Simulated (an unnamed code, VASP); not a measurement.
CsCl: VASP beside the unnamed code

The input POSCAR:

```
CsCl
1.0
    4.3435689960      0.0000000000      0.0000000000
    0.0000000000      4.3435689960      0.0000000000
    0.0000000000      0.0000000000      4.1406758780
Cs Cl
1 1
Direct
    0.0000000000      0.0000000000      0.0000000000
    0.5000000000      0.5000000000      0.5000000000
```

The input INCAR.step1:

```
SYSTEM = CsCl
PREC = Accurate
ENCUT = 400
EDIFF = 1E-5
ISMEAR = 0
SIGMA = 0.01
LREAL = .False.
LASPH = .True.
NELM = 120
ALGO = Normal
ISIF = 2
LWAVE = .True.
GGA = PE
NBANDS = 15
GGA_COMPAT = .False.
```

The input INCAR.step2:

```
SYSTEM = CsCl
PREC = Accurate
ENCUT = 400
EDIFF = 1E-6
ISMEAR = 0
SIGMA = 0.01
LREAL = .False.
LASPH = .True.
NELM = 120
ALGO = Normal
ISIF = 2
LWAVE = .False.
LCHARG = .True.
GGA = PE
LHFCALC = .True.
HFSCREEN = 0.2079
PRECFOCK = Normal
LELF = .True.
LVHAR = .True.
ISTART = 1
NBANDS = 15
GGA_COMPAT = .False.
```

The input KPOINTS:

```
Automatic mesh
0
Gamma
  4 4 4
  0 0 0
```

Input for the unnamed code:

```yaml
crystal:
  lattice:
    - [4.343568996, 0.0, 0.0]
    - [0.0, 4.343568996, 0.0]
    - [0.0, 0.0, 4.140675878]
  atoms:
    - { symbol: Cs, position: [0.0, 0.0, 0.0] }
    - { symbol: Cl, position: [0.5, 0.5, 0.5] }
kpoints:
  mp_grid: { grid: [4, 4, 4] }
  band_path:
    path: [[0.0, 0.0, 0.0], [0.0, 0.5, 0.0], [0.5, 0.5, 0.0], [0.5, 0.5, 0.5]]
    npoints: 1
hamiltonian:
  xc: hse06
scf:
  occupations: { method: fixed }
  n_extra_bands: 4
output:
  forces: true
  stress: true
  eigenvalues: true
```

Change from the starting cell: biaxial_xy strain +4.9%.

Alike in both runs: task single point; functional HSE06; k mesh 4 × 4 × 4; no spin polarisation.

|  | VASP | unnamed code |
| --- | --- | --- |
| version | VASP 6.6.1 | unnamed code |
| potentials or method | VASP PAW PBE potentials, release 64 (Cs_sv, Cl) | plane waves, PAW |
| plane-wave cutoff (eV) | 400 | 420 |
| occupations | gaussian, width 0.01 eV | fixed |
| valence electrons in the cell | 16 | 16 |

```csv
,VASP,unnamed code,unnamed code less VASP
gap on the k mesh at the Fermi level (eV),5.96,5.97,+0.009
pressure (GPa),-0.9,-0.9,+0.03
"traceless stress, the component that is largest in VASP (GPa)",0.85,0.85,-0.001
```

The unnamed code's warnings: stress exchange threshold loose, stress scf threshold loose.

Neither program's run includes spin-orbit coupling.

How long it took:

- unnamed code: 14 s of wall time on 4 threads of an Arm Neoverse V2, started by `dft run input.yaml --threads 4 --pin off --max-ram 3686MiB --backend cpu --events-out ev --progress --plain --runs-dir out`.

Each run was timed once on a shared host, so it is rough. A run may also have computed things that aren't shown. The unnamed code was a development build. These times show the scale of the cost.
